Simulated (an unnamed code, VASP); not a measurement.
**La3Y2F in VASP and in the unnamed code**

Contents of INCAR:

```
ALGO     = Normal         # electronic algorithm
EDIFF    = 1E-6           # SCF threshold, eV
EDIFFG   = -0.01          # ionic threshold
ENCUT    = 600            # plane-wave cutoff, eV
GGA      = PE             # functional
IBRION   = 2              # ionic algorithm
ISIF     = 3              # what is computed and relaxed
ISMEAR   = 0              # smearing method
LASPH    = True           # aspherical terms in the spheres
LCHARG   = False          # write CHGCAR
LREAL    = False          # projectors in reciprocal space
LWAVE    = False          # write WAVECAR
NELM     = 60             # most SCF steps
NSW      = 100            # ionic steps
PREC     = Accurate       # precision mode
SIGMA    = 0.1            # smearing width, eV
```

File KPOINTS:

```
k-points
0
Gamma
  6 6 6
```

POSCAR

```
La3Y2F
1.0
    6.4090014562      0.0000000000      0.0000000000
   -3.2045007281      5.5503580739      0.0000000000
    0.0000000000      0.0000000000      6.0920065544
La Y F
3 2 1
Direct
    0.0000000000      0.5000000000      0.0000000000
    0.5000000000      0.5000000000      0.0000000000
    0.5000000000      0.0000000000      0.0000000000
    0.6666666667      0.3333333333      0.5000000000
    0.3333333333      0.6666666667      0.5000000000
    0.0000000000      0.0000000000      0.5000000000
```

Input for the unnamed code:

```yaml
crystal:
  lattice:
    - [6.4090014562, 0.0, 0.0]
    - [-3.2045007281, 5.5503580739, 0.0]
    - [0.0, 0.0, 6.0920065544]
  atoms:
    - { symbol: La, position: [0.0, 0.5, 0.0] }
    - { symbol: La, position: [0.5, 0.5, 0.0] }
    - { symbol: La, position: [0.5, 0.0, 0.0] }
    - { symbol: "Y", position: [0.6666666667, 0.3333333333, 0.5] }
    - { symbol: "Y", position: [0.3333333333, 0.6666666667, 0.5] }
    - { symbol: F, position: [0.0, 0.0, 0.5] }
basis:
  ecutwfc: 420
kpoints:
  mp_grid: { grid: [6, 6, 6] }
hamiltonian:
  xc: pbe
scf:
  occupations: { method: gaussian, width: 0.1 }
output:
  forces: true
  stress: true
  eigenvalues: true
relax:
  adjacent_minimum: "off"
  f_tol: 0.01
  max_steps: 80
  cell: { stress_tol: 0.05 }
```

Change from the starting cell: species swapped into the HoB2Rh3 type (P6/mmm, No. 191).

Alike in both runs: task relaxation of cell and atoms; functional PBE; k mesh 6 × 6 × 6; occupations gaussian, width 0.1 eV; no spin polarisation.

```csv
,VASP,unnamed code
version,VASP 6.6.1,unnamed code
potentials or method,"VASP PAW PBE potentials, release 64 (La, Y_sv, F)","scalar-relativistic, plane waves, PAW"
plane-wave cutoff (eV),600,420
valence electrons in the cell,62,62
```

|  | VASP | unnamed code | unnamed code less VASP |
| --- | --- | --- | --- |
| gap on the k mesh at the Fermi level, each at its own relaxed structure (eV) | none | none | - |
| relaxed volume (Å³/atom) | 37.41 | 37.48 | +0.062 |
| relaxed length of the cell vector where the two differ most in proportion (Å) | 6.549 | 6.556 | +0.0073 |

A gap of «none» marks a metal or a gap that the smearing closes.

Neither program's run includes spin-orbit coupling.

How long it took:

- unnamed code: 66 s of wall time on 1 thread of an Intel Xeon 6975P-C (Granite Rapids), started by `dft run input.yaml --threads 1 --pin off --max-ram 2560MiB --backend cpu --events-out ev --progress --plain --runs-dir out`.

Each time is that of a single run on a host shared with other jobs, which can slow it. The unnamed code's time covers its whole relaxation, of 7 steps. The unnamed code was a development build.
